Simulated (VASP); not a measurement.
Write the native input for VASP 6.6.1 that does the following.

```
Task                   : single point
Functional             : PBE
Potentials or basis    : VASP PAW PBE potentials, release 64 (Li_sv, Sr_sv, Mo_sv)
Cutoff                 : 520 eV
k mesh                 : 6 × 6 × 4
Occupations            : gaussian, width 0.1 eV
Spin                   : no spin polarisation
Dipole correction      : no
Further INCAR settings : ALGO = Normal; EDIFF = 1e-06; NBANDS = 30
```

The structure of Sr2Li3Mo lies in POSCAR:

```
Sr2Li3Mo
1.0
    5.4315105700      0.0000000000      0.0000000000
   -2.7157552900      4.7038261400      0.0000000000
    0.0000000000      0.0000000000      4.5260758800
Li Sr Mo
3 2 1
Direct
    0.5000000000      0.0000000000      0.5000000000
    0.0000000000      0.5000000000      0.5000000000
    0.5000000000      0.5000000000      0.5000000000
    0.3333333300      0.6666666700      0.0000000000
    0.6666666700      0.3333333300      0.0000000000
    0.0000000000      0.0000000000      0.0000000000
```

The cell was generated, and may not be a known phase.

One way to write it, as run:

INCAR

```
SYSTEM = Sr2Li3Mo
PREC     = Accurate       ! precision mode
ENCUT    = 520            ! plane-wave cutoff, eV
EDIFF    = 1E-6           ! SCF threshold, eV
ISMEAR   = 0              ! smearing method
SIGMA    = 0.1            ! smearing width, eV
LREAL    = .False.        ! projectors in reciprocal space
LASPH    = .True.         ! aspherical terms in the spheres
NELM     = 80             ! most SCF steps
ALGO     = Normal         ! electronic algorithm
ISIF     = 2              ! what is computed and relaxed
LWAVE    = .False.        ! write WAVECAR
LCHARG   = .True.         ! write CHGCAR
GGA      = PE             ! functional
LELF     = .True.         ! ELF
LVHAR    = .True.       
NBANDS   = 30             ! bands
```

KPOINTS

```
Automatic mesh
0
Gamma
  6 6 4
  0 0 0
```

Potentials or basis: VASP PAW PBE potentials, release 64 (Li_sv, Sr_sv, Mo_sv).

The run is started by

```bash
$ cat potpaw_PBE.64/Li_sv/POTCAR potpaw_PBE.64/Sr_sv/POTCAR potpaw_PBE.64/Mo_sv/POTCAR > POTCAR
$ mpirun -np 1 vasp_std > vasp.out
```

Results of the run:

```json
{
  "Band gap on the k mesh": "zero (an odd number of electrons rules out a gap without spin polarisation)"
}
```

Run time: 66 s on 1 thread of Intel Xeon 8481C, with other jobs on the host, peak memory 0.27 GiB.
